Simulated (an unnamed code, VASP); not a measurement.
# One calculation of Ti2O, two programs

Contents of POSCAR:

```
Ti2O
1.0
    2.9193980238      0.0000000000      0.0000000000
   -1.4596990119      2.5282728524      0.0000000000
    0.0000000000      0.0000000000      4.7130000000
Ti O
2 1
Direct
    0.6666666667      0.3333333333      0.2787400000
    0.3333333333      0.6666666667      0.7212600000
    0.0000000000      0.0000000000      0.0000000000
```

INCAR.step1

```
SYSTEM = Ti2O
PREC = Accurate
ENCUT = 1480
ISMEAR = 0
SIGMA = 0.1
LREAL = .FALSE.
LASPH = .TRUE.
NELM = 120
NBANDS = 22
GGA = PE
ALGO = Normal
EDIFF = 1E-5
LWAVE = .TRUE.
LCHARG = .FALSE.
GGA_COMPAT = .FALSE.
```

File INCAR.step2:

```
SYSTEM = Ti2O
PREC = Accurate
ENCUT = 1480
EDIFF = 1E-6
ISMEAR = 0
SIGMA = 0.1
LREAL = .FALSE.
LASPH = .TRUE.
NELM = 120
ALGO = Normal
ISIF = 2
LWAVE = .FALSE.
LCHARG = .FALSE.
METAGGA = R2SCAN
LMIXTAU = .TRUE.
NBANDS = 22
ISTART = 1
GGA_COMPAT = .FALSE.
```

The input KPOINTS:

```
Automatic mesh
0
G
  9 9 5
  0 0 0
```

Input for the unnamed code:

```yaml
crystal:
  lattice:
    - [2.9193980238, 0.0, 0.0]
    - [-1.4596990119, 2.5282728524, 0.0]
    - [0.0, 0.0, 4.713]
  atoms:
    - { symbol: Ti, position: [0.6666666667, 0.3333333333, 0.27874] }
    - { symbol: Ti, position: [0.3333333333, 0.6666666667, 0.72126] }
    - { symbol: O, position: [0.0, 0.0, 0.0] }
basis:
  ecutwfc: 500
kpoints:
  mp_grid: { grid: [9, 9, 5] }
hamiltonian:
  xc: r2scan
scf:
  occupations: { method: gaussian, width: 0.1 }
output:
  forces: true
  stress: true
  eigenvalues: true
```

Alike in both runs: task single point; functional r2SCAN; k mesh 9 × 9 × 5; occupations gaussian, width 0.1 eV; no spin polarisation.

```csv
,VASP,unnamed code
version,VASP 6.6.1,unnamed code
potentials or method,"VASP PAW PBE potentials, release 64 (Ti_sv, O_h)","scalar-relativistic, plane waves, PAW"
plane-wave cutoff (eV),1480,500
valence electrons in the cell,30,30
```

```tsv
	VASP	unnamed code	unnamed code less VASP
gap on the k mesh at the Fermi level (eV)	none	none	-
pressure (GPa)	10.1	9.0	-1.13
traceless stress, the component that is largest in VASP (GPa)	5.09	5.03	-0.065
rms of the force components (eV/Å)	0.484	0.502	+0.0188
```

VASP's potentials were made for PBE, not for r2SCAN. Atom by atom the forces differ by 0.019 eV/Å (rms over components). A gap of «none» marks a metal or a gap that the smearing closes.

Run times:

|  | unnamed code | VASP |
| --- | --- | --- |
| wall time | 10 s | not given |
| run on | 1 thread | 1 core |
| processor | Intel Xeon at 2.5 GHz (Skylake/Cascade Lake) | Intel Xeon Platinum 8488C (Sapphire Rapids) |
| launch command | `dft run input.yaml --threads 1 --pin off --max-ram 2560MiB --backend cpu --events-out ev --progress --plain --runs-dir out` | `mpirun -np 1 vasp_std > vasp.out` |

Each run was timed once on a host shared with other jobs, which can slow it. A time includes anything else that the run computed. The unnamed code was a development build. These times show the scale of the cost.
